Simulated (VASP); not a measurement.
Here is a VASP 6.6.1 calculation.

File INCAR:

```
PREC = Accurate
ENCUT = 520
EDIFF = 1E-6
ISMEAR = 0
SIGMA = 0.05
LREAL = F
LASPH = T
NELM = 150
ALGO = Normal
ISIF = 2
LWAVE = F
LCHARG = F
ISPIN = 2
MAGMOM = 0 0 0 0 0 0 2
LORBIT = 11
LDIPOL = T
IDIPOL = 3
DIPOL = 0.5 0.5 0.344
GGA = PE
NBANDS = 27
```

Contents of KPOINTS:

```
regular mesh
0
Gamma
  9 9 1
```

The input POSCAR:

```
Mg3CO3
1.0
    3.0085896345      0.0000000000      0.0000000000
   -1.5042948172      2.6055150530      0.0000000000
    0.0000000000      0.0000000000     23.0789991983
O Mg C
3 3 1
Direct
    0.3333333333      0.6666666667      0.1733177408
    0.0000000000      0.0000000000      0.2797566348
    0.6666666667      0.3333333333      0.3878522578
    0.6666666667      0.3333333333      0.2265371878
    0.3333333333      0.6666666667      0.3281901435
    0.0000000000      0.0000000000      0.4367173425
    0.1111111111     -0.1111111111      0.5766714182
```

Potentials or basis: VASP PAW PBE potentials, release 64 (O, Mg, C).

Command:

```sh
$ cat potpaw_PBE.64/O/POTCAR potpaw_PBE.64/Mg/POTCAR potpaw_PBE.64/C/POTCAR > POTCAR
$ mpirun -np 1 vasp_std > vasp.out
```

Estimate the net moment.

0.77 μB per cell.

What does it give for the site moments?

O -0.01, -0.00, -0.02; Mg +0.00, -0.01 (each value once); C +0.42 μB.

Forces on the atoms (eV/Å):
```
O    0.000  0.000  1.600
O    0.000  0.000  1.540
O    0.000  0.000  0.278
Mg   0.000  0.000 -3.028
Mg   0.000  0.000 -0.150
Mg   0.011 -0.006  0.739
C   -0.011  0.006 -0.980
```

Caveat: a moment this small can come from the mesh or the smearing.

Timing: the PBE single point behind this (7 atoms in its input) took 7.3 min of wall time on one MPI rank of AMD EPYC 9R45 (Zen 5). The host was shared with other jobs.
